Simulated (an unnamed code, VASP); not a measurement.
CdTe in VASP and in the unnamed code

POSCAR

```
CdTe
1.0
    0.0000000000      3.2050000000      3.2050000000
    3.2050000000      0.0000000000      3.2050000000
    3.2050000000      3.2050000000      0.0000000000
Te Cd
1 1
Direct
    0.7500000000      0.7500000000      0.7500000000
    0.0000000000      0.0000000000      0.0000000000
```

INCAR.step1

```
PREC = Accurate
ENCUT = 520
EDIFF = 1E-5
ISMEAR = -1
SIGMA = 0.05
LREAL = F
LASPH = T
NELM = 80
ALGO = Normal
ISIF = 2
LWAVE = T
LCHARG = F
GGA = PE
NBANDS = 16
```

INCAR.step2

```
PREC = Accurate
ENCUT = 520
EDIFF = 1E-6
ISMEAR = -1
SIGMA = 0.05
LREAL = F
LASPH = T
NELM = 80
ALGO = Normal
ISIF = 2
LWAVE = F
LCHARG = F
GGA = PE
LHFCALC = T
AEXX = 1.0
ALDAC = 0.0
AGGAC = 0.0
PRECFOCK = Normal
ISTART = 1
NBANDS = 16
```

KPOINTS

```
Automatic mesh
0
Gamma
  4 4 4
```

File input.yaml:

```yaml
crystal:
  lattice:
    - [0.0, 3.205, 3.205]
    - [3.205, 0.0, 3.205]
    - [3.205, 3.205, 0.0]
  atoms:
    - { symbol: Te, position: [0.75, 0.75, 0.75] }
    - { symbol: Cd, position: [0.0, 0.0, 0.0] }
hamiltonian:
  xc: hf
  pseudopotentials: { kind: paw }
kpoints:
  mp_grid: { grid: [4, 4, 4] }
  band_path:
    path:
      - [[0.0, 0.0, 0.0], [0.5, 0.0, 0.5], [0.5, 0.25, 0.75], [0.375, 0.375, 0.75], [0.0, 0.0, 0.0], [0.5, 0.5, 0.5], [0.625, 0.25, 0.625], [0.5, 0.25, 0.75], [0.5, 0.5, 0.5], [0.375, 0.375, 0.75]]
      - [[0.625, 0.25, 0.625], [0.5, 0.0, 0.5]]
    npoints: 4
scf:
  occupations: { method: fermi_dirac, width: 0.05 }
  n_extra_bands: 6
output:
  forces: true
  stress: true
  eigenvalues: true
  fatbands: false
```

Alike in both runs: functional HF; k mesh 4 × 4 × 4; occupations fermi-dirac, width 0.05 eV; no spin polarisation.

|  | VASP | unnamed code |
| --- | --- | --- |
| version | VASP 6.6.1 | unnamed code |
| potentials or method | VASP PAW PBE potentials, release 64 (Te, Cd) | unnamed-code PAW |
| plane-wave cutoff (eV) | 520 | 420 |
| valence electrons in the cell | 18 | 36 |
| task | single point | band structure |

VASP gave:

| Property | Result |
| --- | --- |
| gap on the k mesh at the Fermi level (eV) | 6.82 |
| least direct gap on the mesh (eV) | 6.82 |
| pressure (GPa) | 6.1 |

Question: Estimate the unnamed code's values.

Answer: gap on the k mesh at the Fermi level (eV): 7.62; least direct gap on the mesh (eV): 7.62; pressure (GPa): 8.2.

VASP's potentials were made for PBE, not for HF. One of these differences is far larger than is usual between the two programs; its cause wasn't traced. VASP's potentials hold 18 valence electrons a cell and the unnamed code's 36, so a difference there can come from the potentials and not from the codes.

The k mesh is coarse, so the values compare programs but aren't converged. Neither program's run includes spin-orbit coupling.

How long it took:

|  | VASP | unnamed code |
| --- | --- | --- |
| wall time | not given | 130 s |
| run on | 1 core | 2 threads |
| processor | AMD EPYC 7R43 (Zen 3) | Arm Neoverse V1 |
| launch command | `mpirun -np 1 vasp_std > vasp.out` | `dft run input.yaml --threads 2 --pin off --max-ram 5632MiB --backend cpu --events-out ev --progress --plain --runs-dir out` |

Each run was timed once on a shared host, so it is rough. A run may also have computed things that aren't shown. The unnamed code was a development build.
